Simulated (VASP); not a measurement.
Here is a VASP 6.6.1 calculation.

Contents of POSCAR:

```
CoNiO2
1.0
    1.4464546487      0.8351109808      5.8123683671
   -1.4464546487      0.8351109808      5.8123683671
    0.0000000000     -1.6702219616      5.8123683671
Co Ni O
1 1 2
Direct
    0.5000000000      0.5000000000      0.5000000000
    0.0000000000      0.0000000000      0.0000000000
    0.1094347960      0.1094347960      0.1094347960
    0.8905652040      0.8905652040      0.8905652040
```

The input INCAR.step1:

```
ALGO     = Normal         # electronic algorithm
EDIFF    = 1E-5           # SCF threshold, eV
ENCUT    = 660            # plane-wave cutoff, eV
GGA      = PE             # functional
GGA_COMPAT= F            
ISMEAR   = 0              # smearing method
ISPIN    = 2              # spin polarisation
LASPH    = T              # aspherical terms in the spheres
LCHARG   = F              # write CHGCAR
LDAU     = T              # DFT+U
LDAUJ    = 0 0 0        
LDAUL    = 2 2 -1         # shell
LDAUTYPE = 2            
LDAUU    = 3.32 6.2 0     # U, eV
LMAXMIX  = 4              # l up to which the mixer works
LREAL    = F              # projectors in reciprocal space
LWAVE    = T              # write WAVECAR
MAGMOM   = 3 2 0 0        # initial moments
NBANDS   = 28             # bands
NELM     = 200            # most SCF steps
PREC     = Accurate       # precision mode
SIGMA    = 0.1            # smearing width, eV
```

File INCAR.step2:

```
ALGO     = Normal         # electronic algorithm
EDIFF    = 1E-6           # SCF threshold, eV
ENCUT    = 660            # plane-wave cutoff, eV
GGA_COMPAT= F            
ISIF     = 2              # what is computed and relaxed
ISMEAR   = 0              # smearing method
ISPIN    = 2              # spin polarisation
ISTART   = 1            
LASPH    = T              # aspherical terms in the spheres
LCHARG   = F              # write CHGCAR
LDAU     = T              # DFT+U
LDAUJ    = 0 0 0        
LDAUL    = 2 2 -1         # shell
LDAUPRINT= 1            
LDAUTYPE = 2            
LDAUU    = 3.32 6.2 0     # U, eV
LMAXMIX  = 4              # l up to which the mixer works
LMIXTAU  = T            
LORBIT   = 11             # projections on sites
LREAL    = F              # projectors in reciprocal space
LWAVE    = F              # write WAVECAR
MAGMOM   = 3 2 0 0        # initial moments
METAGGA  = R2SCAN         # meta-GGA
NBANDS   = 28             # bands
NELM     = 200            # most SCF steps
PREC     = Accurate       # precision mode
SIGMA    = 0.1            # smearing width, eV
```

KPOINTS

```
k-points
0
Gamma
  6 6 6
```

Potentials or basis: VASP PAW PBE potentials, release 64 (Co, Ni, O).

Command:

```console
$ cat potpaw_PBE.64/Co/POTCAR potpaw_PBE.64/Ni/POTCAR potpaw_PBE.64/O/POTCAR > POTCAR
$ cp INCAR.step1 INCAR
$ mpirun -np 1 vasp_std > vasp.out
$ cp INCAR.step2 INCAR
$ mpirun -np 1 vasp_std > vasp.out
```

What does it give for the pressure?

7.6 GPa.

Predict the site moments.

Co +3.24; Ni +1.04; O +0.31 μB.

Stress tensor (GPa, compression positive):
```
10.37  0.00  0.00
 0.00 10.37  0.00
 0.00  0.00  2.19
```

Caveat: the k points lie up to 0.42 Å⁻¹ apart; the PAW data sets were made with another functional, which shifts forces and pressure a little. The state reached can hang on the start; a lower one may exist.

The r2SCAN+U single point behind this (4 atoms in its input) took 46 min (wall time) on one MPI rank of Intel Xeon 8259CL. The host was shared with other jobs.
